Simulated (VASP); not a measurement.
# SrO: single point with LDA

SrO:

```
Sr O
1.0
     0.00000    2.53750    2.50702
     2.53750    0.00000    2.50702
     2.53750    2.53750    0.00000
Sr O
1 1
Direct
  0.00000 0.00000 0.00000
  0.50000 0.50000 0.50000
```

| Quantity | Value |
| --- | --- |
| Program | VASP 6.6.1 |
| Task | single point |
| Functional | LDA |
| Potentials or basis | VASP PAW LDA potentials, release 64 (Sr_sv, O) |
| Cutoff | 600 eV |
| k mesh | 6 × 6 × 6 |
| Occupations | gaussian, width 0.01 eV |
| Spin | no spin polarisation |
| Dipole correction | no |
| Further INCAR settings | ALGO = Normal; EDIFF = 1e-06; NBANDS = 15 |

- Pressure: 1.4 GPa
- Band gap on the k mesh: 2.99 eV (least direct gap 3.07 eV)

Stress tensor (GPa, compression positive):
```
0.69 0.00 0.00
0.00 0.69 0.00
0.00 0.00 2.81
```

Levels at points of the mesh, in eV from the valence-band top:
```
           k point  band 5  band 6  band 7  band 8  band 9  band 10  band 11  band 12
(0.00, 0.00, 0.00)  -13.62   -0.05   -0.05    0.00    4.13     6.14     6.14     6.24
(0.50, 0.00, 0.00)  -12.30   -2.38   -1.30   -1.30    6.63     8.64     9.05     9.08
(0.50, 0.50, 0.00)  -14.09   -0.30   -0.10   -0.10    2.99     8.13    10.49    10.63
(0.50, 0.00, 0.50)  -14.05   -0.39   -0.11   -0.04    3.03     8.12    10.50    10.58
```

Wall time 16 s on 1 thread of Intel(R) Xeon(R) Processor (Emerald Rapids) (shared host), peak memory 0.15 GiB.

A k mesh can miss the band edges.
